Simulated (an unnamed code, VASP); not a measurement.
# Li: VASP beside the unnamed code

INCAR

```
SYSTEM = Li
ALGO = Normal ; EDIFF = 1E-7
EDIFFG = -0.01 ; ENCUT = 600
GGA = PS ; IBRION = 2
ISIF = 3 ; ISMEAR = -1
LASPH = .True. ; LCHARG = .False.
LREAL = .False. ; LWAVE = .False.
NELM = 80 ; NSW = 80
PREC = Accurate ; SIGMA = 0.1
```

Contents of KPOINTS:

```
k-points
0
Gamma
  12 12 3
  0 0 0
```

Contents of POSCAR:

```
Li
1.0
    3.1264265076      0.0000000000      0.0000000000
   -1.5632132538      2.7075647787      0.0000000000
    0.0000000000      0.0000000000     10.2109089739
Li
4
Direct
    0.0000000000      0.0000000000      0.0000000000
    0.0000000000      0.0000000000      0.5000000000
    0.3333333333      0.6666666667      0.2500000000
    0.6666666667      0.3333333333      0.7500000000
```

Input for the unnamed code:

```yaml
crystal:
  lattice:
    - [3.1264265076, 0.0, 0.0]
    - [-1.5632132538, 2.7075647787, 0.0]
    - [0.0, 0.0, 10.2109089739]
  atoms:
    - { symbol: Li, position: [0.0, 0.0, 0.0] }
    - { symbol: Li, position: [0.0, 0.0, 0.5] }
    - { symbol: Li, position: [0.3333333333, 0.6666666667, 0.25] }
    - { symbol: Li, position: [0.6666666667, 0.3333333333, 0.75] }
hamiltonian:
  xc: pbesol
  pseudopotentials:
    kind: paw
    paw:
      Li: "pseudopotentials/Li.paw"
basis:
  ecutwfc: 420
  fft_grid_basis: typed
kpoints:
  mp_grid: { grid: [12, 12, 3], shift: [0, 0, 0] }
magnetization:
  spin_polarized: false
scf:
  occupations: { method: fermi_dirac, width: 0.1 }
relax:
  max_steps: 60
  f_tol: 0.01
  cell: {}
```

Alike in both runs: task relaxation of cell and atoms; functional PBEsol; k mesh 12 × 12 × 3; occupations fermi-dirac, width 0.1 eV; no spin polarisation.

```csv
,VASP,unnamed code
version,VASP 6.6.1,unnamed code
potentials or method,"VASP PAW PBE potentials, release 64 (Li_sv)","plane waves (420 eV) with PAW, scalar-relativistic"
plane-wave cutoff (eV),600,420
valence electrons in the cell,12,12
```

```tsv
	VASP	unnamed code	unnamed code less VASP
relaxed volume (Å³/atom)	19.97	20.18	+0.212
relaxed length of the cell vector where the two differ most in proportion (Å)	3.047	3.058	+0.0116
```

VASP's potentials were made for PBE, not for PBEsol, and the unnamed code warns of the same on its side.

Noted on VASP's run: the cutoff is under 1.25 times that of the potentials, so the pressure is a little rough.

How long it took:

|  | VASP | unnamed code |
| --- | --- | --- |
| wall time | not given | 3 s |
| run on | 1 core | 2 threads |
| processor | AMD EPYC 7571 | Arm Neoverse V1 |
| launch command | `mpirun -np 1 vasp_std > vasp.out` | not recorded |

Each run was timed once on a host shared with other jobs, which can slow it. The unnamed code's time covers its whole relaxation, of 4 steps. The unnamed code was a development build. These times show the scale of the cost.
